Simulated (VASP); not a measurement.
## SnTe (NiAs type): relaxation of cell and atoms with PBE

The system is SnTe (NiAs type).

```xyz
4
Lattice="4.2442 0.0000 0.0000 -2.1221 3.6756 0.0000 0.0000 0.0000 6.5785" Properties=species:S:1:pos:R:3 pbc="T T T"
Sn    0.0000    0.0000    0.0000
Sn    0.0000    0.0000    3.2893
Te    0.0000    2.4504    1.6446
Te    2.1221    1.2252    4.9339
```

```yaml
Program: VASP 6.6.1
Task: relaxation of cell and atoms
Functional: PBE
Potentials_or_basis: VASP PAW PBE potentials, release 64 (Sn_d, Te)
Cutoff: 600 eV
k_mesh: 10 × 10 × 6
Occupations: fermi-dirac, width 0.1 eV
Spin: no spin polarisation
Target_pressure: 17 GPa
Dipole_correction: no
Further_INCAR_settings: ALGO = Normal; EDIFF = 1e-06; IBRION = 2; EDIFFG = -0.005; NSW = 60; ISIF = 3
```

```json
{
 "Relaxed volume": "24.96 Å³/atom",
 "Relaxed cell": "a = 3.781 Å, b = 3.781 Å, c = 8.063 Å, α = 90.00°, β = 90.00°, γ = 120.00°",
 "Space group after relaxing (to 0.1 Å)": "P6_3/mmc (No. 194)",
 "Energy change on relaxing (the run minimises the enthalpy)": "-64.3 meV/atom",
 "Ionic steps": "13",
 "Pressure after relaxing": "17.0 GPa",
 "Band gap on the k mesh": "zero (bands 20 and 21 overlap by 2.95 eV)"
}
```

Step by step:
| step | energy change (eV) | largest force (eV/Å) | pressure (GPa) | volume (Å³) |
| --- | --- | --- | --- | --- |
| 1 | 0.0000 | 0.0000 | 19.77 | 102.63 |
| 2 | -0.7415 | 0.0000 | 13.23 | 109.30 |
| 3 | -0.4823 | 0.0000 | 15.54 | 106.66 |
| 4 | -0.5289 | 0.0000 | 15.63 | 106.30 |
| 5 | -0.5906 | 0.0000 | 15.55 | 104.38 |
| 6 | 0.2040 | 0.0000 | 16.07 | 97.16 |
| 7 | -0.3751 | 0.0000 | 15.09 | 101.09 |
| 8 | -0.5502 | 0.0000 | 15.25 | 103.03 |
| 9 | -0.4709 | 0.0000 | 15.12 | 101.97 |
| 10 | 0.5403 | 0.0000 | 24.85 | 93.67 |
| 11 | -0.2841 | 0.0000 | 17.07 | 100.10 |
| 12 | -0.2624 | 0.0000 | 16.95 | 99.88 |
| 13 | -0.2572 | 0.0000 | 16.97 | 99.83 |

Final structure:
```cif
data_structure
_symmetry_space_group_name_H-M 'P 1'
_symmetry_Int_Tables_number 1
_cell_length_a 3.7810
_cell_length_b 3.7810
_cell_length_c 8.0633
_cell_angle_alpha 90.000
_cell_angle_beta 90.000
_cell_angle_gamma 120.000
_cell_volume 99.83
loop_
_atom_site_label
_atom_site_type_symbol
_atom_site_fract_x
_atom_site_fract_y
_atom_site_fract_z
_atom_site_occupancy
Sn1 Sn 0.00000 0.00000 0.00000 1
Sn2 Sn 0.00000 0.00000 0.50000 1
Te1 Te 0.33333 0.66667 0.25000 1
Te2 Te 0.66667 0.33333 0.75000 1
```

Levels at points of the mesh, in eV from the Fermi level:
| k point | band 17 | band 18 | band 19 | band 20 | band 21 | band 22 | band 23 | band 24 |
| --- | --- | --- | --- | --- | --- | --- | --- | --- |
| (0.00, 0.00, 0.00) | -0.99 | -0.51 | -0.51 | 2.09 | 3.05 | 3.05 | 3.22 | 3.36 |
| (0.50, 0.00, 0.00) | -3.15 | -1.58 | -1.49 | -0.90 | -0.27 | 0.11 | 0.92 | 2.84 |
| (0.00, 0.00, 0.50) | -0.75 | -0.75 | -0.29 | -0.29 | 3.11 | 3.11 | 3.11 | 3.11 |
| (0.50, 0.00, 0.50) | -3.96 | -3.96 | -2.55 | -2.55 | 1.62 | 1.62 | 2.90 | 2.90 |

Run time: 11 min on 1 thread of AMD EPYC 9R45 96-Core Processor (Zen 5), on a shared host, peak memory 0.34 GiB.

Caveat: the cell is relaxed towards a set pressure, so the run minimises the enthalpy, not the energy; a cell axis changed by over 15 % at a fixed basis, so the end point is rough; spin-orbit coupling is left out, which moves the levels of the heavy elements.
